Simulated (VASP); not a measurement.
Wanted: the native input for a VASP 6.6.1 run.

```yaml
Task: single point
Functional: PBE
Potentials_or_basis: VASP PAW PBE potentials, release 64 (Be, Se, O)
Cutoff: 600 eV
k_mesh: 6 × 6 × 4
Occupations: gaussian, width 0.1 eV
Spin: no spin polarisation
Dipole_correction: no
Further_INCAR_settings: ALGO = Normal; EDIFF = 1e-06; NBANDS = 26
```

The structure of Be2SeO4 lies in POSCAR:

```
Be2SeO4
1.0
    4.9483492062     -1.4888919491      0.0000000000
    4.9483492062      1.4888919491      0.0000000000
   -1.0027164276      0.0000000000      4.6067263493
Be Se O
2 1 4
Direct
    0.3288249834      0.3288249834      0.4317621583
    0.6711750166      0.6711750166      0.5682378417
    0.0000000000      0.0000000000      0.0000000000
    0.1528277974      0.1528277974      0.3923927350
    0.8471722026      0.8471722026      0.6076072650
    0.3987599239      0.3987599239      0.1583193511
    0.6012400761      0.6012400761      0.8416806489
```

The cell was generated, and may not be a known phase.

The input as run:

INCAR

```
SYSTEM = Be2SeO4
PREC = Accurate
ENCUT = 600
EDIFF = 1E-6
ISMEAR = 0
SIGMA = 0.1
LREAL = .FALSE.
LASPH = .TRUE.
NELM = 120
ALGO = Normal
ISIF = 2
LWAVE = .FALSE.
LCHARG = .TRUE.
GGA = PE
LELF = .TRUE.
LVHAR = .TRUE.
NBANDS = 26
GGA_COMPAT = .FALSE.
```

KPOINTS

```
regular mesh
0
G
  6 6 4
  0 0 0
```

Potentials or basis: VASP PAW PBE potentials, release 64 (Be, Se, O).

The run is started by

```bash
$ cat potpaw_PBE.64/Be/POTCAR potpaw_PBE.64/Se/POTCAR potpaw_PBE.64/O/POTCAR > POTCAR
$ mpirun -np 1 vasp_std > vasp.out
```

It gave:

| Quantity | Value |
| --- | --- |
| Pressure | 0.0 GPa |
| Largest force | 0.052 eV/Å |
| Band gap on the k mesh | 1.86 eV (least direct gap 2.84 eV) |

Wall time 2 min on 1 thread of Intel Xeon 8481C, with other jobs on the host, peak memory 0.29 GiB.
